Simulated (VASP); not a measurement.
# Hg (Im-3m) in VASP: further runs

The runs below take Hg through single point, with LDA.

Program: VASP 6.6.1. These are calculated values, not measurements. Logs are shortened: lines on timing, memory, paths and dates and some standing lists are left out, and cuts for length are marked.

## 1. The cell of the first run

The structure is cubic, space group Im-3m (No. 229). The conventional cell has a = 3.005 Å, b = 3.005 Å, c = 3.005 Å, α = 90.00°, β = 90.00°, γ = 90.00°. Hg (site symmetry m-3m) has 14 Hg at 2.60 to 3.00 Å within 3.4 Å.

## 2. Single point, LDA

INCAR

```
  ALGO = Normal
  EDIFF = 1E-6
  ENCUT = 520
  GGA = CA
  ISIF = 2
  ISMEAR = -1
  LASPH = T
  LCHARG = F
  LREAL = F
  LWAVE = F
  NBANDS = 12
  NELM = 80
  PREC = Accurate
  SIGMA = 0.08
```

KPOINTS

```
k-points
0
Gamma
  18 18 18
```

POSCAR

```
Hg
1.0
   -1.5024464241      1.5024464241      1.5024464241
    1.5024464241     -1.5024464241      1.5024464241
    1.5024464241      1.5024464241     -1.5024464241
Hg
1
Direct
    0.0000000000      0.0000000000      0.0000000000
```

Potentials or basis: VASP PAW LDA potentials, release 64 (Hg).

On the command line:

```bash
$ cat potpaw_LDA.64/Hg/POTCAR > POTCAR
$ mpirun -np 1 vasp_std > vasp.out
```

OUTCAR:

```text
EDIFF = 1E-6
   ENCUT = 520
   GGA = CA
   ISIF = 2
   ISMEAR = -1
   LASPH = T
   LREAL = F
   NELM = 80
   PREC = Accurate

 ion  position               nearest neighbor table
   1  0.000  0.000  0.000-

  LATTYP: Found a body centered cubic cell.
 ALAT       =     3.0048928482

  Lattice vectors:

 A1 = (  -1.5024464241,   1.5024464241,   1.5024464241)
 A2 = (   1.5024464241,  -1.5024464241,   1.5024464241)
 A3 = (   1.5024464241,   1.5024464241,  -1.5024464241)

Analysis of symmetry for initial positions (statically):
=====================================================================
 Subroutine PRICEL returns:
 Original cell was already a primitive cell.

 Routine SETGRP: Setting up the symmetry group for a
 body centered cubic supercell.

 Subroutine GETGRP returns: Found 48 space group operations
 (whereof 48 operations were pure point group operations)
 out of a pool of 48 trial point group operations.

The static configuration has the point symmetry O_h .

Analysis of symmetry for dynamics (positions and initial velocities):
=====================================================================
 Subroutine PRICEL returns:
 Original cell was already a primitive cell.

 Routine SETGRP: Setting up the symmetry group for a
 body centered cubic supercell.

 Subroutine GETGRP returns: Found 48 space group operations
 (whereof 48 operations were pure point group operations)
 out of a pool of 48 trial point group operations.

The dynamic configuration has the point symmetry O_h .

 Subroutine INISYM returns: Found 48 space group operations
 (whereof 48 operations are pure point group operations),
 and found     1 'primitive' translations

----------------------------------------------------------------------------------------

                                     Primitive cell

  volume of cell :      13.5662

  direct lattice vectors                    reciprocal lattice vectors
    -1.502446424  1.502446424  1.502446424     0.000000000  0.332790569  0.332790569
     1.502446424 -1.502446424  1.502446424     0.332790569  0.000000000  0.332790569
     1.502446424  1.502446424 -1.502446424     0.332790569  0.332790569  0.000000000

  length of vectors
     2.602313542  2.602313542  2.602313542     0.470636936  0.470636936  0.470636936

  position of ions in fractional coordinates (direct lattice)
     0.000000000  0.000000000  0.000000000

  ion indices of the primitive-cell ions
   primitive index   ion index
                 1           1

----------------------------------------------------------------------------------------

 KPOINTS: k-points

Automatic generation of k-mesh.
 Grid dimensions read from file:
 generate k-points for:   18   18   18

 Generating k-lattice:

  Cartesian coordinates                     Fractional coordinates (reciprocal lattice)
     0.000000000  0.018488365  0.018488365     0.055555556  0.000000000  0.000000000
     0.018488365  0.000000000  0.018488365     0.000000000  0.055555556  0.000000000
     0.018488365  0.018488365  0.000000000     0.000000000  0.000000000  0.055555556

  Length of vectors
     0.026146496  0.026146496  0.026146496

  Shift w.r.t. Gamma in fractional coordinates (k-lattice)
     0.000000000  0.000000000  0.000000000

 Subroutine IBZKPT returns following result:
 ===========================================

 Found    195 irreducible k-points:

 Following reciprocal coordinates:
            Coordinates               Weight
  0.000000  0.000000  0.000000      1.000000
  0.055556  0.000000  0.000000     12.000000
  0.111111  0.000000  0.000000     12.000000
  0.166667  0.000000  0.000000     12.000000
  0.222222  0.000000  0.000000     12.000000
  0.277778  0.000000  0.000000     12.000000
[... 16 lines left out ...]
  0.333333  0.111111  0.000000     48.000000
  0.388889  0.111111  0.000000     48.000000
 [... further k-points ...]
   k-points           NKPTS =    195   k-points in BZ     NKDIM =    195   number of bands    NBANDS=     12
   number of dos      NEDOS =    301   number of ions     NIONS =      1
   total plane-waves  NPLWV =   8000
   dimension x,y,z NGX =    20 NGY =   20 NGZ =   20
   dimension x,y,z NGXF=    40 NGYF=   40 NGZF=   40
   ions per type =               1
   NGX,Y,Z   is equivalent  to a cutoff of  12.78, 12.78, 12.78 a.u.
   NGXF,Y,Z  is equivalent  to a cutoff of  25.55, 25.55, 25.55 a.u.
 SYSTEM =  unknown system
   PREC   = accura    normal or accurate (medium, high low for compatibility)
   ISTART =      0    job   : 0-new  1-cont  2-samecut
   ICHARG =      2    charge: 1-file 2-atom 10-const
   ISPIN  =      1    spin polarized calculation?
   LNONCOLLINEAR =      F non collinear calculations
   LSORBIT =      F    spin-orbit coupling
   LASPH  =      T    aspherical Exc in radial PAW
   ENCUT  =  520.0 eV  38.22 Ry    6.18 a.u.   4.84  4.84  4.84*2*pi/ulx,y,z
   NELM   =     80;   NELMIN=  2; NELMDL= -5     # of ELM steps
   EDIFF  = 0.1E-05   stopping-criterion for ELM
   LREAL  =      F    real-space projection
   EDIFFG = 0.1E-04   stopping-criterion for IOM
   NSW    =      0    number of steps for IOM
   IBRION =     -1    ionic relax: 0-MD 1-quasi-New 2-CG
   NFREE  =      0    steps in history (QN), initial steepest desc. (CG)
   ISIF   =      2    stress and relaxation
   ISYM   =      2    0-nonsym 1-usesym 2-fastsym
   POTIM  = 0.5000    time-step for ionic-motion
   TEBEG  =    0.0;   TEEND  =   0.0 temperature during run
   PSTRESS=    0.0 pullay stress
   NELECT =      12.0000    total number of electrons
   NUPDOWN=      -1.0000    fix difference up-down
   EMIN   =  10.00;   EMAX   =-10.00  energy-range for DOS
   EFERMI =   0.00;   METHOD = LEGACY
   ISMEAR =    -1;   SIGMA  =   0.08  broadening in eV -4-tet -1-fermi 0-gaus
   EFERMI_NEDOS =   21; number of points for ismear=-14 and -15
   IALGO  =     38    algorithm
   IMIX   =      4    mixing-type and parameters
     AMIX     =   0.40;   BMIX     =  1.00
     AMIX_MAG =   1.60;   BMIX_MAG =  1.00
  volume/ion in A,a.u.               =      13.57        91.55
  Fermi-wavevector in a.u.,A,eV,Ry     =   1.571507  2.969717 33.601404  2.469634
  Thomas-Fermi vector in A             =   2.673080
   LORBIT       =      0    0 simple, 1 ext, 2 COOP (PROOUT), +10 PAW based schemes
   GGA     = CA    functional components
   LHFCALC =     F    Hartree Fock is set to
   AEXX    =    0.0000 exact exchange contribution
   IVDW    =     0    specifies the selected vdW correction
   LEPSILON=     F    determine dielectric tensor
   LRPA    =     F    only Hartree local field effects (RPA)
 non-spin polarized calculation
  energy-cutoff  :      520.00
  volume of cell :       13.57
 maximum number of plane-waves:       376
   NGX =  9   NGY =  9   NGZ =  9

 number of electron      11.9999998 magnetization

 Free energy of the ion-electron system (eV)
  ---------------------------------------------------
  ext. energy  EPLUGINS =         0.00000000
  ---------------------------------------------------
  free energy    TOTEN  =         1.23893349 eV

  energy without entropy =        1.24555411  energy(sigma->0) =        1.24224380

 E-fermi :  10.2144     XC(G=0): -14.3629

 val. band max:       10.1705705506   @ k =   0.5000   0.5000   0.2778
 cond. band min:      10.2810959334   @ k =   0.3889   0.1111   0.0556
 fundamental gap:      0.1105253827
 Fermi energy:        10.2143965606

 k-point     1 :       0.0000    0.0000    0.0000
  band No.  band energies     occupation
      1      -6.2090      2.00000
      2      -1.1988      2.00000
      3      -1.1988      2.00000
      4      -1.1988      2.00000
      5       1.2630      2.00000
      6       1.2630      2.00000
      7      25.1899      0.00000
      8      25.1899      0.00000
      9      25.1899      0.00000
     10      34.2157      0.00000
     11      34.2157      0.00000
     12      34.9230      0.00000

 k-point     2 :       0.0556    0.0000    0.0000
  band No.  band energies     occupation
      1      -6.0709      2.00000
      2      -1.2448      2.00000
      3      -1.1924      2.00000
      4      -1.0943      2.00000
      5       1.2062      2.00000
      6       1.2666      2.00000
      7      25.1584      0.00000
      8      25.2199      0.00000
      9      25.3599      0.00000
     10      32.4717      0.00000
     11      32.9982      0.00000
     12      34.3478      0.00000

 k-point     3 :       0.1111    0.0000    0.0000
  band No.  band energies     occupation
      1      -5.6710      2.00000
      2      -1.3752      2.00000
      3      -1.1749      2.00000
      4      -0.7864      2.00000
      5       1.0673      2.00000
      6       1.2786      2.00000
      7      24.8409      0.00000
      8      25.1800      0.00000
      9      25.8533      0.00000
     10      30.9524      0.00000
     11      31.0981      0.00000
     12      32.9063      0.00000
[... 286 lines left out ...]
 k-point    23 :       0.3333    0.1111    0.0000
  band No.  band energies     occupation
      1      -3.4631      2.00000
      2      -2.3075      2.00000
      3       0.3980      2.00000
      4       1.0638      2.00000
      5       1.7733      2.00000
      6       4.1636      2.00000
      7      13.4203      0.00000
      8      20.0422      0.00000
      9      22.4267      0.00000
     10      29.8994      0.00000
     11      33.1275      0.00000
     12      33.3890      0.00000

 k-point    24 :       0.3889    0.1111    0.0000
  band No.  band energies     occupation
      1      -3.5542      2.00000
      2      -2.4074      2.00000
      3       0.8049      2.00000
      4       1.1243      2.00000
      5       2.1893      2.00000
      6       5.5125      2.00000
      7      11.1686      0.00001
      8      19.5038      0.00000
      9      21.7383      0.00000
     10      30.5266      0.00000
     11      33.1163      0.00000
     12      33.3142      0.00000

 [... further k-points ...]

------------------------ aborting loop because EDIFF is reached ----------------------------------------

  FORCE on cell =-STRESS in cart. coord.  units (eV):
  Direction    XX          YY          ZZ          XY          YZ          ZX
  --------------------------------------------------------------------------------------
  -------------------------------------------------------------------------------------
  Total       11.7689243     11.7689243     11.7689243     -0.0000000     -0.0000000      0.0000000
  in kB     1389.9218329   1389.9218329   1389.9218329     -0.0000000     -0.0000000      0.0000000
  external PRESSURE =    1389.9218329 kB  Pullay stress =       0.0000000 kB

 VOLUME and BASIS-vectors are now :
 -----------------------------------------------------------------------------
  energy-cutoff  :      520.00
  volume of cell :       13.57
      direct lattice vectors                 reciprocal lattice vectors
    -1.502446424  1.502446424  1.502446424     0.000000000  0.332790569  0.332790569
     1.502446424 -1.502446424  1.502446424     0.332790569  0.000000000  0.332790569
     1.502446424  1.502446424 -1.502446424     0.332790569  0.332790569  0.000000000

 POSITION                                       TOTAL-FORCE (eV/Angst)
 -----------------------------------------------------------------------------------
      0.00000      0.00000      0.00000        -0.000000      0.000000     -0.000000
 -----------------------------------------------------------------------------------
    total drift:                                0.000000      0.000000      0.000000

  FREE ENERGIE OF THE ION-ELECTRON SYSTEM (eV)
  ---------------------------------------------------
  free  energy   TOTEN  =         1.2389334851 eV

  energy  without entropy=        1.2455541055  energy(sigma->0) =        1.24224380
```

Run time: 13 s. Hardware: 1 thread of Intel Xeon 8481C, shared host; peak memory 0.15 GiB.

Results:

| Property | Result |
| --- | --- |
| Free energy | 1.2389 eV |
| Pressure | 139.0 GPa |
| Band gap on the k mesh | zero (bands 6 and 7 overlap by 3.19 eV) |

Caveat: the cell stands under pressure; spin-orbit coupling is left out, which moves the levels of the heavy elements.

## 3. Single point, LDA

INCAR

```
SYSTEM = Hg
PREC = Accurate
ENCUT = 520
EDIFF = 1E-7
ISMEAR = -1
SIGMA = 0.08
LREAL = .FALSE.
LASPH = .TRUE.
NELM = 60
ALGO = Normal
ISIF = 2
LWAVE = .FALSE.
LCHARG = .TRUE.
GGA = CA
LELF = .TRUE.
LVHAR = .TRUE.
NBANDS = 12
```

KPOINTS

```
regular mesh
0
G
  18 18 18
  0 0 0
```

POSCAR

```
Hg
1.0
   -1.5025055056      1.5025055056      1.5025055056
    1.5025055056     -1.5025055056      1.5025055056
    1.5025055056      1.5025055056     -1.5025055056
Hg
1
Direct
    0.0000000000      0.0000000000      0.0000000000
```

Potentials or basis: VASP PAW LDA potentials, release 64 (Hg).

On the command line:

```bash
$ cat potpaw_LDA.64/Hg/POTCAR > POTCAR
$ mpirun -np 1 vasp_std > vasp.out
```

It took 16 s on 1 thread of Intel Xeon 8481C, shared host; peak memory 0.15 GiB.

The run converged. Its results:

```yaml
Free_energy: 1.2375 eV
Pressure: 138.9 GPa
Band_gap_on_the_k_mesh: zero (bands 6 and 7 overlap by 3.19 eV)
```

Levels at points of the mesh, in eV from the Fermi level:
| k point | band 2 | band 3 | band 4 | band 5 | band 6 | band 7 | band 8 | band 9 | band 10 | band 11 |
| --- | --- | --- | --- | --- | --- | --- | --- | --- | --- | --- |
| (0.00, 0.00, 0.00) | -11.41 | -11.41 | -11.41 | -8.95 | -8.95 | 14.98 | 14.98 | 14.98 | 24.00 | 24.00 |
| (0.50, 0.00, 0.00) | -12.78 | -9.11 | -8.69 | -6.95 | -5.59 | -0.11 | 9.86 | 12.14 | 20.99 | 21.01 |
| (0.50, 0.50, 0.50) | -13.82 | -7.45 | -7.45 | -7.45 | 2.78 | 2.78 | 2.78 | 7.90 | 13.90 | 13.90 |

Caveat: the cell stands under pressure; spin-orbit coupling is left out, which moves the levels of the heavy elements.

The gap in the log of VASP goes by the Fermi energy; the results here count the filled bands.